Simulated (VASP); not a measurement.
# Co (P6_3/mmc) in VASP: further runs, part 2 of 2

VASP 6.6.1. The steps go on from the part before.

### Step 3. Single point, r2SCAN, collinear spin, ferromagnetic start

This run uses another cell than the first one, of 10.62 Å³/atom.

POSCAR reads:

```
Co
1.0
    2.4696246597      0.0000000000      0.0000000000
   -1.2348123298      2.1387576932      0.0000000000
    0.0000000000      0.0000000000      4.0230621840
Co
2
Direct
    0.3333333333      0.6666666667      0.2500000000
    0.6666666667      0.3333333333      0.7500000000
```

INCAR.step1 reads:

```
SYSTEM = Co
PREC = Accurate
ENCUT = 520
ISMEAR = 0
SIGMA = 0.1
LREAL = .False.
LASPH = .True.
NELM = 150
ISPIN = 2
MAGMOM = 2.55 2.55
LMAXMIX = 4
NBANDS = 20
GGA = PE
ALGO = Normal
EDIFF = 1E-4
LWAVE = .True.
LCHARG = .False.
```

INCAR.step2 reads:

```
SYSTEM = Co
PREC = Accurate
ENCUT = 520
EDIFF = 1E-7
ISMEAR = 0
SIGMA = 0.1
LREAL = .False.
LASPH = .True.
NELM = 150
ALGO = Normal
ISIF = 2
LWAVE = .False.
LCHARG = .False.
ISPIN = 2
MAGMOM = 2.55 2.55
LORBIT = 11
LMAXMIX = 4
METAGGA = R2SCAN
LMIXTAU = .True.
NBANDS = 20
ISTART = 1
```

KPOINTS reads:

```
Automatic mesh
0
Gamma
  12 12 4
  0 0 0
```

Potentials or basis: VASP PAW PBE potentials, release 64 (Co).

Launch:

```sh
> cat potpaw_PBE.64/Co/POTCAR > POTCAR
> cp INCAR.step1 INCAR
> mpirun -np 1 vasp_std > vasp.out
> cp INCAR.step2 INCAR
> mpirun -np 1 vasp_std > vasp.out
```

OUTCAR:

```text
SYSTEM = Co
   PREC = Accurate
   ENCUT = 520
   EDIFF = 1E-7
   ISMEAR = 0
   LREAL = .False.
   LASPH = .True.
   NELM = 150
   ISIF = 2
   ISPIN = 2
   LORBIT = 11
   METAGGA = R2SCAN
   ISTART = 1

 ion  position               nearest neighbor table
   1  0.333  0.667  0.250-   2 2.47   2 2.47   2 2.47   2 2.47   2 2.47   2 2.47
   2  0.667  0.333  0.750-   1 2.47   1 2.47   1 2.47   1 2.47   1 2.47   1 2.47

  LATTYP: Found a hexagonal cell.
 ALAT       =     2.4696246597
 C/A-ratio  =     1.6290176599

  Lattice vectors:

 A1 = (   2.4696246597,   0.0000000000,   0.0000000000)
 A2 = (  -1.2348123298,   2.1387576932,   0.0000000000)
 A3 = (   0.0000000000,   0.0000000000,   4.0230621840)

Analysis of symmetry for initial positions (statically):
=====================================================================
 Subroutine PRICEL returns:
 Original cell was already a primitive cell.

 Routine SETGRP: Setting up the symmetry group for a
 hexagonal supercell.

 Subroutine GETGRP returns: Found 24 space group operations
 (whereof 12 operations were pure point group operations)
 out of a pool of 24 trial point group operations.

The static configuration has the point symmetry D_3d.
 The point group associated with its full space group is D_6h.

Analysis of symmetry for dynamics (positions and initial velocities):
=====================================================================
 Subroutine PRICEL returns:
 Original cell was already a primitive cell.

 Routine SETGRP: Setting up the symmetry group for a
 hexagonal supercell.

 Subroutine GETGRP returns: Found 24 space group operations
 (whereof 12 operations were pure point group operations)
 out of a pool of 24 trial point group operations.

The dynamic configuration has the point symmetry D_3d.
 The point group associated with its full space group is D_6h.

Analysis of structural, dynamic, and magnetic symmetry:
=====================================================================
 Subroutine PRICEL returns:
 Original cell was already a primitive cell.

 Routine SETGRP: Setting up the symmetry group for a
 hexagonal supercell.

[... 145 lines left out ...]
 Free energy of the ion-electron system (eV)
  ---------------------------------------------------
  ext. energy  EPLUGINS =         0.00000000
  ---------------------------------------------------
  free energy    TOTEN  =       -26.42558748 eV

  energy without entropy =      -26.41693202  energy(sigma->0) =      -26.42125975

 E-fermi :  10.6203     XC(G=0): -14.8195

 val. band max:       10.5785011576   @ k =   0.1667   0.1667   0.0000
 cond. band min:      10.6308517061   @ k =   0.1667   0.0833   0.0000
 fundamental gap:      0.0523505484
 Fermi energy:        10.6202670342

 spin component 1

 k-point     1 :       0.0000    0.0000    0.0000
  band No.  band energies     occupation
      1       1.1567      1.00000
      2       4.7642      1.00000
      3       7.1962      1.00000
      4       7.2589      1.00000
      5       7.2590      1.00000
      6       7.5647      1.00000
[... 541 lines left out ...]
     19      34.6981      0.00000
     20      35.0124      0.00000

 [... further k-points ...]

 spin component 2

 k-point     1 :       0.0000    0.0000    0.0000
  band No.  band energies     occupation
      1       0.5629      1.00000
      2       5.9261      1.00000
      3       9.6049      1.00000
      4       9.7129      1.00000
      5       9.7129      1.00000
      6       9.7559      1.00000
[... 541 lines left out ...]
     19      35.4281      0.00000
     20      35.8015      0.00000

 [... further k-points ...]
[... 5 lines left out ...]
  --------------------------------------------------------------------------------------
  -------------------------------------------------------------------------------------
  Total       -0.0243499     -0.0243499     -0.0612438     -0.0000000     -0.0000000     -0.0000000
  in kB       -1.8359378     -1.8359378     -4.6176730     -0.0000000     -0.0000000     -0.0000000
  external PRESSURE =      -2.7631828 kB  Pullay stress =       0.0000000 kB

 VOLUME and BASIS-vectors are now :
 -----------------------------------------------------------------------------
  energy-cutoff  :      520.00
  volume of cell :       21.25
      direct lattice vectors                 reciprocal lattice vectors
     2.469624660  0.000000000  0.000000000     0.404919831  0.233780573  0.000000000
    -1.234812330  2.138757693  0.000000000     0.000000000  0.467561147  0.000000000
     0.000000000  0.000000000  4.023062184     0.000000000  0.000000000  0.248566876

 POSITION                                       TOTAL-FORCE (eV/Angst)
 -----------------------------------------------------------------------------------
     -0.00000      1.42584      1.00577         0.000000     -0.000000      0.000000
      1.23481      0.71292      3.01730        -0.000000      0.000000      0.000000
 -----------------------------------------------------------------------------------
    total drift:                                0.000000     -0.000000     -0.000000

  FREE ENERGIE OF THE ION-ELECTRON SYSTEM (eV)
  ---------------------------------------------------
  free  energy   TOTEN  =       -26.4255874761 eV

  energy  without entropy=      -26.4169320162  energy(sigma->0) =      -26.42125975

 total charge

# of ion       s       p       d       tot
------------------------------------------
    1        0.519   0.578   7.241   8.337
    2        0.519   0.578   7.241   8.337
--------------------------------------------------
tot          1.038   1.155  14.482  16.675

 magnetization (x)

# of ion       s       p       d       tot
------------------------------------------
    1       -0.013  -0.088   1.894   1.793
    2       -0.013  -0.088   1.894   1.793
--------------------------------------------------
tot         -0.026  -0.175   3.788   3.587
```

OUTCAR.step1:

```text
SYSTEM = Co
   PREC = Accurate
   ENCUT = 520
   ISMEAR = 0
   LREAL = .False.
   LASPH = .True.
[... 1350 lines left out ...]
     -0.00000      1.42584      1.00577         0.000000     -0.000000      0.000000
      1.23481      0.71292      3.01730        -0.000000      0.000000      0.000000
 -----------------------------------------------------------------------------------
    total drift:                                0.000000     -0.000000     -0.000000

  FREE ENERGIE OF THE ION-ELECTRON SYSTEM (eV)
  ---------------------------------------------------
  free  energy   TOTEN  =       -14.0593173704 eV

  energy  without entropy=      -14.0495472947  energy(sigma->0) =      -14.05443233
```

Run time: 1.9 min. Hardware: 1 thread of Intel Xeon Platinum 8488C (Sapphire Rapids), shared host; peak memory 0.16 GiB.

What came out:

* Free energy: -26.4256 eV
* Pressure: -0.3 GPa
* Net moment: 3.46 μB per cell
* Site moments: Co +1.79 μB
* Valence electrons inside the program's atomic spheres: Co 8.34

Levels at points of the mesh, in eV from the Fermi level:
Spin up:
```csv
k point,band 8,band 9,band 10,band 11,band 12,band 13,band 14,band 15
"(0.00, 0.00, 0.00)",-2.70,-2.70,-1.61,-1.61,-0.32,6.26,22.97,25.80
"(0.50, 0.00, 0.00)",-1.42,-1.39,-1.27,0.96,3.18,9.90,10.69,12.90
"(0.00, 0.00, 0.50)",-3.43,-1.92,-1.92,-1.92,-1.92,15.34,15.34,23.76
"(0.50, 0.00, 0.50)",-1.75,-1.33,-1.33,1.47,1.47,7.34,7.34,19.21
```
Spin down:
```csv
k point,band 3,band 4,band 5,band 6,band 7,band 8,band 9,band 10,band 11,band 12
"(0.00, 0.00, 0.00)",-1.02,-0.91,-0.91,-0.86,-0.52,-0.52,0.02,0.02,1.30,1.30
"(0.50, 0.00, 0.00)",-3.54,-2.35,-1.10,-1.02,-0.64,1.43,1.57,1.60,2.67,4.46
"(0.00, 0.00, 0.50)",-1.70,-1.70,-0.96,-0.96,-0.96,-0.96,0.94,0.94,0.94,0.94
"(0.50, 0.00, 0.50)",-2.59,-2.59,0.03,0.03,0.11,0.11,1.53,1.53,2.21,2.21
```

Caveat: the k points lie up to 0.39 Å⁻¹ apart; the PAW data sets were made with another functional, which shifts forces and pressure a little.
